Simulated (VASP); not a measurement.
# Ag (P6/mmm) in VASP: relaxation of cell and atoms with PBE

Aim: the relaxation of cell and atoms of Ag with PBE.

Program: VASP 6.6.1. These are calculated values, not measurements. Logs are shortened: lines on timing, memory, paths and dates and some standing lists are left out, and cuts for length are marked.

## (1) The cell of the first run

The structure is hexagonal, space group P6/mmm (No. 191). Conventional cell: a = 4.763 Å, b = 4.763 Å, c = 2.849 Å, α = 90.00°, β = 90.00°, γ = 120.00°. Within 3.8 Å of Ag (site symmetry 6/mmm) lie 14 Ag at 2.85 to 3.10 Å. Within 3.6 Å of Ag (site symmetry -6m2) lie 11 Ag at 2.75 to 3.10 Å.

This isn't the form of Ag at room conditions, which is fcc.

## (2) Relaxation of cell and atoms, PBE, target pressure -1.8 GPa, at which the enthalpy is minimised

INCAR

```
SYSTEM = Ag
  ALGO = Normal
  EDIFF = 1E-6
  EDIFFG = -0.005
  ENCUT = 600
  GGA = PE
  IBRION = 2
  ISIF = 3
  ISMEAR = -1
  LASPH = .True.
  LCHARG = .False.
  LREAL = .False.
  LWAVE = .False.
  NELM = 60
  NSW = 32
  PREC = Accurate
  PSTRESS = -18.0
  SIGMA = 0.05
```

KPOINTS

```
k-points
0
Gamma
  8 8 11
  0 0 0
```

POSCAR

```
Ag
1.0
    4.7625696152      0.0000000000      0.0000000000
   -2.3812848076      4.1245062740      0.0000000000
    0.0000000000      0.0000000000      2.8493012481
Ag
3
Direct
    0.0000000000      0.0000000000      0.0000000000
    0.3333333333      0.6666666667      0.5000000000
    0.6666666667      0.3333333333      0.5000000000
```

Potentials or basis: VASP PAW PBE potentials, release 64 (Ag).

Run with:

```console
$ cat potpaw_PBE.64/Ag/POTCAR > POTCAR
$ mpirun -np 1 vasp_std > vasp.out
```

OUTCAR:

```text
SYSTEM = Ag
   EDIFF = 1E-6
   EDIFFG = -0.005
   ENCUT = 600
   GGA = PE
   IBRION = 2
   ISIF = 3
   ISMEAR = -1
   LASPH = .True.
   LREAL = .False.
   NELM = 60
   NSW = 32
   PREC = Accurate
   PSTRESS = -18.0

 ion  position               nearest neighbor table
   1  0.000  0.000  0.000-   2 3.10   3 3.10   2 3.10   3 3.10   2 3.10   2 3.10   3 3.10   3 3.10
                             3 3.10   3 3.10   2 3.10   2 3.10
   2  0.333  0.667  0.500-   3 2.75   3 2.75   3 2.75   1 3.10   1 3.10   1 3.10   1 3.10   1 3.10
                             1 3.10
   3  0.667  0.333  0.500-   2 2.75   2 2.75   2 2.75   1 3.10   1 3.10   1 3.10   1 3.10   1 3.10
                             1 3.10

  LATTYP: Found a hexagonal cell.
 ALAT       =     4.7625696152
 C/A-ratio  =     0.5982697322

  Lattice vectors:

 A1 = (   4.7625696152,   0.0000000000,   0.0000000000)
 A2 = (  -2.3812848076,   4.1245062740,   0.0000000000)
 A3 = (   0.0000000000,   0.0000000000,   2.8493012481)

Analysis of symmetry for initial positions (statically):
=====================================================================
 Subroutine PRICEL returns:
 Original cell was already a primitive cell.

 Routine SETGRP: Setting up the symmetry group for a
 hexagonal supercell.

 Subroutine GETGRP returns: Found 24 space group operations
 (whereof 24 operations were pure point group operations)
 out of a pool of 24 trial point group operations.

The static configuration has the point symmetry D_6h.

Analysis of symmetry for dynamics (positions and initial velocities):
=====================================================================
 Subroutine PRICEL returns:
 Original cell was already a primitive cell.

 Routine SETGRP: Setting up the symmetry group for a
 hexagonal supercell.

 Subroutine GETGRP returns: Found 24 space group operations
 (whereof 24 operations were pure point group operations)
 out of a pool of 24 trial point group operations.

The dynamic configuration has the point symmetry D_6h.

 Subroutine INISYM returns: Found 24 space group operations
 (whereof 24 operations are pure point group operations),
 and found     1 'primitive' translations

----------------------------------------------------------------------------------------

                                     Primitive cell

  volume of cell :      55.9695

  direct lattice vectors                    reciprocal lattice vectors
     4.762569615  0.000000000  0.000000000     0.209970684  0.121226631  0.000000000
    -2.381284808  4.124506274  0.000000000     0.000000000  0.242453262  0.000000000
     0.000000000  0.000000000  2.849301248     0.000000000  0.000000000  0.350963241

  length of vectors
     4.762569615  4.762569615  2.849301248     0.242453262  0.242453262  0.350963241

  position of ions in fractional coordinates (direct lattice)
     0.000000000  0.000000000  0.000000000
     0.333333333  0.666666667  0.500000000
     0.666666667  0.333333333  0.500000000

  ion indices of the primitive-cell ions
   primitive index   ion index
                 1           1
                 2           2
                 3           3

----------------------------------------------------------------------------------------

 KPOINTS: k-points

Automatic generation of k-mesh.
 Grid dimensions read from file:
 generate k-points for:    8    8   11

 Generating k-lattice:

  Cartesian coordinates                     Fractional coordinates (reciprocal lattice)
     0.026246336  0.015153329  0.000000000     0.125000000  0.000000000  0.000000000
     0.000000000  0.030306658  0.000000000     0.000000000  0.125000000  0.000000000
     0.000000000  0.000000000  0.031905749     0.000000000  0.000000000  0.090909091

  Length of vectors
     0.030306658  0.030306658  0.031905749

  Shift w.r.t. Gamma in fractional coordinates (k-lattice)
     0.000000000  0.000000000  0.000000000

 Subroutine IBZKPT returns following result:
 ===========================================

 Found     60 irreducible k-points:

 Following reciprocal coordinates:
            Coordinates               Weight
  0.000000  0.000000  0.000000      1.000000
  0.125000  0.000000  0.000000      6.000000
  0.250000  0.000000  0.000000      6.000000
  0.375000  0.000000  0.000000      6.000000
  0.500000  0.000000  0.000000      3.000000
  0.125000  0.125000  0.000000      6.000000
[... 16 lines left out ...]
  0.250000  0.000000  0.181818     12.000000
  0.375000  0.000000  0.181818     12.000000
 [... further k-points ...]
   k-points           NKPTS =     60   k-points in BZ     NKDIM =     60   number of bands    NBANDS=     20
   number of dos      NEDOS =    301   number of ions     NIONS =      3
   total plane-waves  NPLWV =  38400
   dimension x,y,z NGX =    40 NGY =   40 NGZ =   24
   dimension x,y,z NGXF=    80 NGYF=   80 NGZF=   48
   ions per type =               3
   NGX,Y,Z   is equivalent  to a cutoff of  13.96, 13.96, 14.00 a.u.
   NGXF,Y,Z  is equivalent  to a cutoff of  27.93, 27.93, 28.01 a.u.
 SYSTEM =  Ag
   PREC   = accura    normal or accurate (medium, high low for compatibility)
   ISTART =      0    job   : 0-new  1-cont  2-samecut
   ICHARG =      2    charge: 1-file 2-atom 10-const
   ISPIN  =      1    spin polarized calculation?
   LNONCOLLINEAR =      F non collinear calculations
   LSORBIT =      F    spin-orbit coupling
   LASPH  =      T    aspherical Exc in radial PAW
   ENCUT  =  600.0 eV  44.10 Ry    6.64 a.u.   9.51  9.51  5.69*2*pi/ulx,y,z
   NELM   =     60;   NELMIN=  2; NELMDL= -5     # of ELM steps
   EDIFF  = 0.1E-05   stopping-criterion for ELM
   LREAL  =      F    real-space projection
   EDIFFG = -.5E-02   stopping-criterion for IOM
   NSW    =     32    number of steps for IOM
   IBRION =      2    ionic relax: 0-MD 1-quasi-New 2-CG
   NFREE  =      1    steps in history (QN), initial steepest desc. (CG)
   ISIF   =      3    stress and relaxation
   ISYM   =      2    0-nonsym 1-usesym 2-fastsym
   POTIM  = 0.5000    time-step for ionic-motion
   TEBEG  =    0.0;   TEEND  =   0.0 temperature during run
   PSTRESS=  -18.0 pullay stress
   NELECT =      33.0000    total number of electrons
   NUPDOWN=      -1.0000    fix difference up-down
   EMIN   =  10.00;   EMAX   =-10.00  energy-range for DOS
   EFERMI =   0.00;   METHOD = LEGACY
   ISMEAR =    -1;   SIGMA  =   0.05  broadening in eV -4-tet -1-fermi 0-gaus
   EFERMI_NEDOS =   21; number of points for ismear=-14 and -15
   IALGO  =     38    algorithm
   IMIX   =      4    mixing-type and parameters
     AMIX     =   0.40;   BMIX     =  1.00
     AMIX_MAG =   1.60;   BMIX_MAG =  1.00
  volume/ion in A,a.u.               =      18.66       125.90
  Fermi-wavevector in a.u.,A,eV,Ry     =   1.372763  2.594146 25.639886  1.884478
  Thomas-Fermi vector in A             =   2.498341
   LORBIT       =      0    0 simple, 1 ext, 2 COOP (PROOUT), +10 PAW based schemes
   GGA     = PE    functional components
   LHFCALC =     F    Hartree Fock is set to
   AEXX    =    0.0000 exact exchange contribution
   IVDW    =     0    specifies the selected vdW correction
   LEPSILON=     F    determine dielectric tensor
   LRPA    =     F    only Hartree local field effects (RPA)
 conjugate gradient relaxation of ions
 non-spin polarized calculation
  energy-cutoff  :      600.00
  volume of cell :       55.97
 maximum number of plane-waves:      1901
 NGX is ok and might be reduce to    40

--------------------------------------- Ionic step        1  -------------------------------------------

 number of electron      32.9999999 magnetization

 Free energy of the ion-electron system (eV)
  ---------------------------------------------------
  ext. energy  EPLUGINS =         0.00000000
  ---------------------------------------------------
  free energy    TOTEN  =        -7.95578120 eV

  energy without entropy =       -7.94682089  energy(sigma->0) =       -7.95130104

------------------------ aborting loop because EDIFF is reached ----------------------------------------

  FORCE on cell =-STRESS in cart. coord.  units (eV):
  Direction    XX          YY          ZZ          XY          YZ          ZX
  --------------------------------------------------------------------------------------
  -------------------------------------------------------------------------------------
  Total       -0.6696517     -0.6696517     -0.6657967      0.0000000      0.0000000      0.0000000
  in kB      -19.1693716    -19.1693716    -19.0590191      0.0000000      0.0000000      0.0000000
  external PRESSURE =      -1.1325875 kB  Pullay stress =     -18.0000000 kB

 VOLUME and BASIS-vectors are now :
 -----------------------------------------------------------------------------
  energy-cutoff  :      600.00
  volume of cell :       55.97
      direct lattice vectors                 reciprocal lattice vectors
     4.762569615  0.000000000  0.000000000     0.209970684  0.121226631  0.000000000
    -2.381284808  4.124506274  0.000000000     0.000000000  0.242453262  0.000000000
     0.000000000  0.000000000  2.849301248     0.000000000  0.000000000  0.350963241

 POSITION                                       TOTAL-FORCE (eV/Angst)
 -----------------------------------------------------------------------------------
      0.00000      0.00000      0.00000        -0.000000      0.000000      0.000000
     -0.00000      2.74967      1.42465        -0.000000      0.000000      0.000000
      2.38128      1.37484      1.42465         0.000000     -0.000000     -0.000000
 -----------------------------------------------------------------------------------
    total drift:                                0.000000     -0.000000      0.000000

  FREE ENERGIE OF THE ION-ELECTRON SYSTEM (eV)
  ---------------------------------------------------
  free  energy   TOTEN  =        -7.9557811974 eV

  energy  without entropy=       -7.9468208906  energy(sigma->0) =       -7.95130104

  enthalpy is  TOTEN    =        -8.5845827372 eV   P V=       -0.6288015397

--------------------------------------- Ionic step        2  -------------------------------------------

 number of electron      33.0000000 magnetization

 Free energy of the ion-electron system (eV)
  ---------------------------------------------------
  ext. energy  EPLUGINS =         0.00000000
  ---------------------------------------------------
  free energy    TOTEN  =        -7.95701170 eV

  energy without entropy =       -7.94803864  energy(sigma->0) =       -7.95252517

 E-fermi :   7.3498     XC(G=0): -11.6828

 val. band max:        7.3358995873   @ k =   0.3750   0.2500   0.3636
 cond. band min:       7.3680725673   @ k =   0.3750   0.2500   0.2727
 fundamental gap:      0.0321729799
 Fermi energy:         7.3497812978

 k-point     1 :       0.0000    0.0000    0.0000
  band No.  band energies     occupation
      1       0.1219      2.00000
      2       1.3875      2.00000
      3       2.3378      2.00000
      4       2.4930      2.00000
      5       2.5826      2.00000
      6       2.5826      2.00000
[... 12 lines left out ...]
     19      11.6481      0.00000
     20      11.6481      0.00000

 k-point     2 :       0.1250    0.0000    0.0000
  band No.  band energies     occupation
      1       0.2803      2.00000
      2       1.4268      2.00000
      3       2.1930      2.00000
      4       2.2991      2.00000
      5       2.3572      2.00000
      6       2.4891      2.00000
[... 12 lines left out ...]
     19      11.2807      0.00000
     20      12.9207      0.00000
[... 465 lines left out ...]
      3       2.0122      2.00000
      4       2.1150      2.00000
      5       2.4728      2.00000
      6       2.6216      2.00000
[... 12 lines left out ...]
     19      11.2312      0.00000
     20      14.8764      0.00000

 k-point    24 :       0.3750    0.0000    0.1818
  band No.  band energies     occupation
      1       1.6779      2.00000
      2       1.7552      2.00000
      3       2.1127      2.00000
      4       2.1309      2.00000
      5       2.4787      2.00000
      6       2.6356      2.00000
[... 12 lines left out ...]
     19      11.0495      0.00000
     20      16.5637      0.00000

 [... further k-points ...]

------------------------ aborting loop because EDIFF is reached ----------------------------------------

  FORCE on cell =-STRESS in cart. coord.  units (eV):
  Direction    XX          YY          ZZ          XY          YZ          ZX
  --------------------------------------------------------------------------------------
  -------------------------------------------------------------------------------------
  Total       -0.6226250     -0.6226250     -0.6236964      0.0000000      0.0000000      0.0000000
  in kB      -17.8572534    -17.8572534    -17.8879813      0.0000000      0.0000000      0.0000000
  external PRESSURE =       0.1325040 kB  Pullay stress =     -18.0000000 kB

 VOLUME and BASIS-vectors are now :
 -----------------------------------------------------------------------------
  energy-cutoff  :      600.00
  volume of cell :       55.86
      direct lattice vectors                 reciprocal lattice vectors
     4.759441052  0.000000000  0.000000000     0.210108706  0.121306318 -0.000000000
    -2.379720526  4.121796859  0.000000000     0.000000000  0.242612636 -0.000000000
    -0.000000000  0.000000000  2.847606156    -0.000000000 -0.000000000  0.351172158

 POSITION                                       TOTAL-FORCE (eV/Angst)
 -----------------------------------------------------------------------------------
      4.75944      0.00000      0.00000        -0.000000     -0.000000      0.000000
     -0.00000      2.74786      1.42380        -0.000000      0.000000      0.000000
      2.37972      1.37393      1.42380         0.000000     -0.000000     -0.000000
 -----------------------------------------------------------------------------------
    total drift:                                0.000000     -0.000000      0.000000

  FREE ENERGIE OF THE ION-ELECTRON SYSTEM (eV)
  ---------------------------------------------------
  free  energy   TOTEN  =        -7.9570117002 eV

  energy  without entropy=       -7.9480386398  energy(sigma->0) =       -7.95252517

  enthalpy is  TOTEN    =        -8.5846137915 eV   P V=       -0.6276020913

 reached required accuracy - stopping structural energy minimisation
```

It took 2 min on 1 thread of Oxide Virtual Turin-like, shared host; peak memory 0.19 GiB.

Results:

```
Free energy                                                : -7.9570 eV
Relaxed volume                                             : 18.62 Å³/atom
Relaxed cell                                               : a = 4.759 Å, b = 4.759 Å, c = 2.848 Å, α = 90.00°, β = 90.00°, γ = 120.00°
Space group after relaxing (to 0.1 Å)                      : P6/mmm (No. 191)
Energy change on relaxing (the run minimises the enthalpy) : -0.4 meV/atom
Ionic steps                                                : 2
Pressure after relaxing                                    : -1.8 GPa
Band gap on the k mesh                                     : zero (an odd number of electrons rules out a gap without spin polarisation)
```

The path:
```tsv
step	energy change (eV)	largest force (eV/Å)	pressure (GPa)	volume (Å³)
1	0.0000	0.0000	-1.91	55.97
2	-0.0012	0.0000	-1.79	55.86
```

Final structure:
```
Ag
1.0
     4.75944    0.00000    0.00000
    -2.37972    4.12180    0.00000
     0.00000    0.00000    2.84761
Ag
3
Direct
  0.00000 0.00000 0.00000
  0.33333 0.66667 0.50000
  0.66667 0.33333 0.50000
```

Caveat: the cell is relaxed towards a set pressure, so the run minimises the enthalpy, not the energy.

The gap in the log of VASP goes by the Fermi energy; the results here count the filled bands.